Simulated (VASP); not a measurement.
Here is a VASP 6.6.1 calculation.

The input INCAR:

```
SYSTEM = Ag
PREC = Accurate
ENCUT = 520
EDIFF = 1E-8
ISMEAR = -1
SIGMA = 0.05
LREAL = .FALSE.
LASPH = .TRUE.
NELM = 60
ALGO = Normal
ISIF = 2
LWAVE = .FALSE.
LCHARG = .FALSE.
GGA = PE
LEFG = .TRUE.
NBANDS = 12
```

KPOINTS

```
regular mesh
0
G
  12 12 12
  0 0 0
```

The input POSCAR:

```
Ag
1.0
    2.7514544664      0.0000000000      0.0000000000
    0.0000000000      2.7514544664      0.0000000000
    0.0000000000      0.0000000000      2.7514544664
Ag
1
Direct
    0.0000000000      0.0000000000      0.0000000000
```

Potentials or basis: VASP PAW PBE potentials, release 64 (Ag).

Launch:

```bash
$ cat potpaw_PBE.64/Ag/POTCAR > POTCAR
$ mpirun -np 1 vasp_std > vasp.out
```

Question: What does it give for the pressure?

Answer: -0.1 GPa.

Caveat: without QUAD_EFG the Cq values of the log hold for a quadrupole moment of 1 mb, not for the nuclei.

Timing: the VASP run behind this needed 9.2 s of wall time on one MPI rank of Intel Xeon 6975P-C (Granite Rapids). The host was shared, so the time is rough.
